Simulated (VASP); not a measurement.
ZnSe:

```
CELL_PARAMETERS angstrom
0.00000 2.83380 2.83380
2.83380 0.00000 2.83380
2.83380 2.83380 0.00000
ATOMIC_POSITIONS crystal
Zn 0.00000 0.00000 0.00000
Se 0.25000 0.25000 0.25000
```

* Program: VASP 6.6.1
* Task: relaxation of volume and atoms at fixed shape
* Functional: LDA
* Potentials or basis: VASP PAW LDA potentials, release 64 (Zn, Se)
* Cutoff: 500 eV
* k mesh: 6 × 6 × 6
* Occupations: gaussian, width 0.01 eV
* Spin: no spin polarisation
* Hubbard terms: Zn d U = 4.5 eV

At the start: pressure -4.1 GPa; volume 22.76 Å³/atom.

Question: How do energy, volume and symmetry change on relaxing?

Answer: Over 3 steps the energy falls by 20.2 meV/atom and the volume is 21.28 Å³/atom (-6.5 %); space group F-43m (No. 216, to 0.1 Å) before and after.

The path:
```csv
step,energy change (eV),largest force (eV/Å),pressure (GPa),volume (Å³)
1,0.0000,0.0000,-4.13,45.51
2,-0.0369,0.0000,1.43,41.76
3,-0.0404,0.0000,-0.02,42.56
```

Final structure:
```
CELL_PARAMETERS angstrom
0.00000 2.77110 2.77110
2.77110 0.00000 2.77110
2.77110 2.77110 0.00000
ATOMIC_POSITIONS crystal
Zn 0.00000 0.00000 0.00000
Se 0.25000 0.25000 0.25000
```

Time and hardware: the LDA+U cell relaxation behind this (2 atoms in its input) needed 16 s of wall time on one MPI rank of AMD EPYC 7R43 (Zen 3). Launch command: `mpirun -np 1 vasp_std > vasp.out`. The host was shared with other jobs.
